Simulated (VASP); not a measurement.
# Cr (P6/mmm) in VASP: further runs

The runs below take Cr through single point, with revPBE.

Everything below comes from runs of VASP 6.6.1. Logs are shortened: lines on timing, memory, paths and dates and some standing lists are left out, and cuts for length are marked.

## Step 1: The cell of the first run

Symmetry: P6/mmm, No. 191, hexagonal system. The conventional cell has a = 4.196 Å, b = 4.196 Å, c = 2.273 Å, α = 90.00°, β = 90.00°, γ = 120.00°. Cr (site symmetry 6/mmm) has 14 Cr at 2.27 to 2.68 Å within 3.0 Å. Cr (site symmetry -6m2) has 11 Cr at 2.27 to 2.68 Å within 3.0 Å.

This isn't the form of Cr at room conditions, which is bcc.

## Step 2: Single point, revPBE (11.55 Å³/atom)

File INCAR:

```
SYSTEM = Cr
PREC = Accurate
ENCUT = 520
EDIFF = 1E-7
ISMEAR = -1
SIGMA = 0.1
LREAL = .FALSE.
LASPH = .TRUE.
NELM = 80
ALGO = Normal
ISIF = 2
LWAVE = .FALSE.
LCHARG = .TRUE.
GGA = RE
LELF = .TRUE.
LVHAR = .TRUE.
NBANDS = 25
```

File KPOINTS:

```
Automatic mesh
0
G
  10 10 15
  0 0 0
```

File POSCAR:

```
Cr
1.0
    4.1964022404      0.0000000000      0.0000000000
   -2.0982011202      3.6341909447      0.0000000000
    0.0000000000      0.0000000000      2.2729644328
Cr
3
Direct
    0.0000000000      1.0000000000      0.0000000000
    0.3333333333      0.6666666667      0.5000000000
    0.6666666667      0.3333333333      0.5000000000
```

Potentials or basis: VASP PAW PBE potentials, release 64 (Cr_pv).

Run with:

```
cat potpaw_PBE.64/Cr_pv/POTCAR > POTCAR
mpirun -np 1 vasp_std > vasp.out
```

OUTCAR:

```text
SYSTEM = Cr
   PREC = Accurate
   ENCUT = 520
   EDIFF = 1E-7
   ISMEAR = -1
   LREAL = .FALSE.
   LASPH = .TRUE.
   NELM = 80
   ISIF = 2
   GGA = RE

 ion  position               nearest neighbor table
   1  0.000  0.000  0.000-   2 2.68   3 2.68   2 2.68   3 2.68   3 2.68   3 2.68   2 2.68   2 2.68
                             3 2.68   3 2.68   2 2.68   2 2.68
   2  0.333  0.667  0.500-   3 2.42   3 2.42   3 2.42   1 2.68   1 2.68   1 2.68   1 2.68   1 2.68
                             1 2.68
   3  0.667  0.333  0.500-   2 2.42   2 2.42   2 2.42   1 2.68   1 2.68   1 2.68   1 2.68   1 2.68
                             1 2.68

  LATTYP: Found a hexagonal cell.
 ALAT       =     4.1964022404
 C/A-ratio  =     0.5416459869

  Lattice vectors:

 A1 = (   4.1964022404,   0.0000000000,   0.0000000000)
 A2 = (  -2.0982011202,   3.6341909447,   0.0000000000)
 A3 = (   0.0000000000,   0.0000000000,   2.2729644328)

Analysis of symmetry for initial positions (statically):
=====================================================================
 Subroutine PRICEL returns:
 Original cell was already a primitive cell.

 Routine SETGRP: Setting up the symmetry group for a
 hexagonal supercell.

 Subroutine GETGRP returns: Found 24 space group operations
 (whereof 24 operations were pure point group operations)
 out of a pool of 24 trial point group operations.

The static configuration has the point symmetry D_6h.

Analysis of symmetry for dynamics (positions and initial velocities):
=====================================================================
 Subroutine PRICEL returns:
 Original cell was already a primitive cell.

 Routine SETGRP: Setting up the symmetry group for a
 hexagonal supercell.

 Subroutine GETGRP returns: Found 24 space group operations
 (whereof 24 operations were pure point group operations)
 out of a pool of 24 trial point group operations.

The dynamic configuration has the point symmetry D_6h.

 Subroutine INISYM returns: Found 24 space group operations
 (whereof 24 operations are pure point group operations),
 and found     1 'primitive' translations

----------------------------------------------------------------------------------------

                                     Primitive cell

  volume of cell :      34.6639

  direct lattice vectors                    reciprocal lattice vectors
[... 87 lines left out ...]
   ENCUT  =  520.0 eV  38.22 Ry    6.18 a.u.   7.80  7.80  4.23*2*pi/ulx,y,z
   NELM   =     80;   NELMIN=  2; NELMDL= -5     # of ELM steps
   EDIFF  = 0.1E-06   stopping-criterion for ELM
   LREAL  =      F    real-space projection
   EDIFFG = 0.1E-05   stopping-criterion for IOM
   NSW    =      0    number of steps for IOM
   IBRION =     -1    ionic relax: 0-MD 1-quasi-New 2-CG
   NFREE  =      0    steps in history (QN), initial steepest desc. (CG)
   ISIF   =      2    stress and relaxation
   ISYM   =      2    0-nonsym 1-usesym 2-fastsym
   POTIM  = 0.5000    time-step for ionic-motion
   TEBEG  =    0.0;   TEEND  =   0.0 temperature during run
   PSTRESS=    0.0 pullay stress
   NELECT =      36.0000    total number of electrons
   NUPDOWN=      -1.0000    fix difference up-down
   EMIN   =  10.00;   EMAX   =-10.00  energy-range for DOS
   EFERMI =   0.00;   METHOD = LEGACY
   ISMEAR =    -1;   SIGMA  =   0.10  broadening in eV -4-tet -1-fermi 0-gaus
   EFERMI_NEDOS =   21; number of points for ismear=-14 and -15
   IALGO  =     38    algorithm
   IMIX   =      4    mixing-type and parameters
     AMIX     =   0.40;   BMIX     =  1.00
     AMIX_MAG =   1.60;   BMIX_MAG =  1.00
  volume/ion in A,a.u.               =      11.55        77.97
  Fermi-wavevector in a.u.,A,eV,Ry     =   1.657868  3.132915 37.395951  2.748525
  Thomas-Fermi vector in A             =   2.745547
   LORBIT       =      0    0 simple, 1 ext, 2 COOP (PROOUT), +10 PAW based schemes
   GGA     = RE    functional components
   LHFCALC =     F    Hartree Fock is set to
   AEXX    =    0.0000 exact exchange contribution
   IVDW    =     0    specifies the selected vdW correction
   LEPSILON=     F    determine dielectric tensor
   LRPA    =     F    only Hartree local field effects (RPA)
 non-spin polarized calculation
  energy-cutoff  :      520.00
  volume of cell :       34.66
 maximum number of plane-waves:       956
 NGX is ok and might be reduce to    32
   NGX = 15   NGY = 15   NGZ =  9

 number of electron      35.9999989 magnetization

 Free energy of the ion-electron system (eV)
  ---------------------------------------------------
  ext. energy  EPLUGINS =         0.00000000
  ---------------------------------------------------
  free energy    TOTEN  =       -26.32104668 eV

  energy without entropy =      -26.16724109  energy(sigma->0) =      -26.24414388

 E-fermi :  10.9901     XC(G=0): -13.5551

 val. band max:       10.9892800844   @ k =   0.2000  -0.0000   0.3333
 cond. band min:      10.9919225693   @ k =   0.3000   0.2000   0.4667
 fundamental gap:      0.0026424849
 Fermi energy:        10.9901395555

 k-point     1 :       0.0000    0.0000    0.0000
  band No.  band energies     occupation
      1     -32.2210      2.00000
      2     -32.2210      2.00000
      3     -32.1803      2.00000
      4     -32.1803      2.00000
      5     -31.6183      2.00000
      6     -31.6183      2.00000
[... 661 lines left out ...]
     24      13.2861      0.00000
     25      13.3822      0.00000

 [... further k-points ...]

------------------------ aborting loop because EDIFF is reached ----------------------------------------

  FORCE on cell =-STRESS in cart. coord.  units (eV):
  Direction    XX          YY          ZZ          XY          YZ          ZX
  --------------------------------------------------------------------------------------
  -------------------------------------------------------------------------------------
  Total        2.0213361      2.0213361      2.3124479      0.0000000      0.0000000      0.0000000
  in kB       93.4268329     93.4268329    106.8821147      0.0000000      0.0000000      0.0000000
  external PRESSURE =      97.9119268 kB  Pullay stress =       0.0000000 kB

 VOLUME and BASIS-vectors are now :
 -----------------------------------------------------------------------------
  energy-cutoff  :      520.00
  volume of cell :       34.66
      direct lattice vectors                 reciprocal lattice vectors
     4.196402240  0.000000000  0.000000000     0.238299368  0.137582204  0.000000000
    -2.098201120  3.634190945  0.000000000     0.000000000  0.275164408  0.000000000
     0.000000000  0.000000000  2.272964433     0.000000000  0.000000000  0.439954091

 POSITION                                       TOTAL-FORCE (eV/Angst)
 -----------------------------------------------------------------------------------
      0.00000      0.00000      0.00000         0.000000      0.000000      0.000000
     -0.00000      2.42279      1.13648        -0.000000      0.000000      0.000000
      2.09820      1.21140      1.13648         0.000000      0.000000      0.000000
 -----------------------------------------------------------------------------------
    total drift:                               -0.000000      0.000000      0.000000

  FREE ENERGIE OF THE ION-ELECTRON SYSTEM (eV)
  ---------------------------------------------------
  free  energy   TOTEN  =       -26.3210466820 eV

  energy  without entropy=      -26.1672410864  energy(sigma->0) =      -26.24414388
```

OSZICAR:

```text
N       E                     dE             d eps       ncg     rms          rms(c)
DAV:   1     0.415010025009E+03    0.41501E+03   -0.20593E+04  5616   0.179E+03
DAV:   2    -0.116426524486E+02   -0.42665E+03   -0.41627E+03  5690   0.525E+02
DAV:   3    -0.300319539198E+02   -0.18389E+02   -0.17880E+02  6505   0.125E+02
DAV:   4    -0.304552367550E+02   -0.42328E+00   -0.41968E+00  6329   0.184E+01
DAV:   5    -0.304677519902E+02   -0.12515E-01   -0.12511E-01  6968   0.306E+00    0.212E+01
DAV:   6    -0.263823519196E+02    0.40854E+01   -0.23403E+01  5943   0.466E+01    0.281E+00
DAV:   7    -0.267098727090E+02   -0.32752E+00   -0.20419E+00  7212   0.172E+01    0.700E+00
DAV:   8    -0.263402251514E+02    0.36965E+00   -0.14297E+00  7148   0.105E+01    0.147E+00
DAV:   9    -0.263219303785E+02    0.18295E-01   -0.42952E-02  6058   0.224E+00    0.310E-01
DAV:  10    -0.263210981265E+02    0.83225E-03   -0.78975E-03  6980   0.850E-01    0.127E-01
DAV:  11    -0.263210693516E+02    0.28775E-04   -0.31546E-04  7114   0.182E-01    0.792E-02
DAV:  12    -0.263210522735E+02    0.17078E-04   -0.60279E-05  6656   0.738E-02    0.208E-02
DAV:  13    -0.263210472987E+02    0.49748E-05   -0.10536E-05  7408   0.394E-02    0.587E-03
DAV:  14    -0.263210458130E+02    0.14857E-05   -0.56987E-07  5839   0.854E-03    0.122E-03
DAV:  15    -0.263210464205E+02   -0.60746E-06   -0.53942E-08  2920   0.323E-03    0.342E-04
DAV:  16    -0.263210466430E+02   -0.22254E-06   -0.99270E-09  2875   0.102E-03    0.228E-04
DAV:  17    -0.263210466820E+02   -0.39019E-07   -0.34730E-09  2859   0.595E-04
   1 F= -.26321047E+02 E0= -.26244144E+02  d E =-.153806E+00
```

stdout:

```text
POSCAR found type information on POSCAR Cr
 POSCAR found :  1 types and       3 ions
 scaLAPACK will be used
 -----------------------------------------------------------------------------
|                                                                             |
|                                                                             |
|     You enforced a specific xc type in the INCAR file but a different       |
|     I HOPE YOU KNOW WHAT YOU ARE DOING!                                     |
|                                                                             |
 -----------------------------------------------------------------------------

 LDA part: xc-table for (Slater+PW92), standard interpolation
 POSCAR, INCAR and KPOINTS ok, starting setup
 FFT: planning ... GRIDC
 FFT: planning ... GRID_SOFT
 FFT: planning ... GRID
 WAVECAR not read
 entering main loop
```

Wall time 34 s (1 thread of Intel Xeon 6975P-C (Granite Rapids), shared host); peak memory 0.19 GiB.

What came out:

| Item | Value |
| --- | --- |
| Free energy | -26.3210 eV |
| Pressure | 9.8 GPa |
| Band gap on the k mesh | zero (bands 18 and 19 overlap by 0.79 eV) |

Levels at points of the mesh, in eV from the Fermi level:
```
           k point  band 14  band 15  band 16  band 17  band 18  band 19  band 20  band 21  band 22  band 23
(0.00, 0.00, 0.00)    -2.19    -2.12    -2.12    -1.86    -0.34    -0.34     1.35     1.35     1.40     1.40
(0.50, 0.00, 0.00)    -2.48    -2.05    -1.83    -1.67     0.45     0.76     1.40     1.49     1.54     1.81
```

Caveat: the cell stands under pressure; the PAW data sets were made with another functional, which shifts forces and pressure a little; the run has no spin polarisation.

(Continued in part 2 of 2.)
